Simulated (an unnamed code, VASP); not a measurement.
**C in VASP and in the unnamed code**

```
C
1.0
     0.00000    1.77690    1.77690
     1.77690    0.00000    1.77690
     1.77690    1.77690    0.00000
C
2
Cartesian
  0.0000 0.0000 0.0000
  0.8885 0.8885 0.8885
```

Alike in both runs: task single point; functional PBE0; k mesh 8 × 8 × 8; no spin polarisation.

|  | VASP | unnamed code |
| --- | --- | --- |
| version | VASP 6.6.1 | unnamed code |
| potentials or method | VASP PAW PBE potentials, release 64 (C) | scalar-relativistic, plane waves, PAW |
| plane-wave cutoff (eV) | 520 | 420 |
| occupations | gaussian, width 0.01 eV | fixed |
| valence electrons in the cell | 8 | 8 |

```csv
,VASP,unnamed code,unnamed code less VASP
gap on the k mesh at the Fermi level (eV),6.07,6.06,-0.006
least direct gap on the mesh (eV),7.75,7.74,-0.011
```

How long it took:

|  | VASP | unnamed code |
| --- | --- | --- |
| wall time | not given | 14 s |
| run on | 1 core | 1 thread |
| processor | Intel Xeon Platinum 8375C (Ice Lake) | Arm Neoverse V2 |
| launch command | `mpirun -np 1 vasp_std > vasp.out` | `dft run input.yaml --threads 1 --pin off --max-ram 2560MiB --backend cpu --events-out ev --progress --plain --runs-dir out` |

Each time is that of a single run on a shared host, so it is rough. A time includes anything else that the run computed. The unnamed code was a development build. These times show the scale of the cost.
